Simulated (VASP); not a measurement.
A run of VASP 6.6.1 is set up as follows.

Contents of INCAR:

```
SYSTEM = Ni
  ALGO = Normal
  EDIFF = 1E-6
  ENCUT = 600
  GGA_COMPAT = .False.
  ISIF = 2
  ISMEAR = 0
  ISPIN = 2
  LASPH = .True.
  LCHARG = .False.
  LMAXMIX = 4
  LORBIT = 11
  LREAL = .False.
  LWAVE = .False.
  MAGMOM = 1.5
  NBANDS = 15
  NELM = 200
  PREC = Accurate
  SIGMA = 0.1
```

Contents of KPOINTS:

```
k-points
0
Gamma
  11 11 11
  0 0 0
```

The input POSCAR:

```
Ni
1.0
    0.0000000000      1.7619350000      1.7619350000
    1.7619350000      0.0000000000      1.7619350000
    1.7619350000      1.7619350000      0.0000000000
Ni
1
Direct
    0.0000000000      0.0000000000      0.0000000000
```

Potentials or basis: VASP PAW LDA potentials, release 64 (Ni).

Run with:

```sh
$ cat potpaw_LDA.64/Ni/POTCAR > POTCAR
$ mpirun -np 1 vasp_std > vasp.out
```

**Question.** What does it give for the site moments?

**Answer.** Ni +0.57 μB.

**Question.** What does it give for the net moment?

**Answer.** 0.57 μB per cell.

**Question.** Estimate the pressure.

**Answer.** -18.2 GPa.

Caveat: the cell stands under tension.

The LDA single point behind this took 31 s of wall time on one MPI rank of Intel Xeon 8481C. The host was shared, so the time is rough.
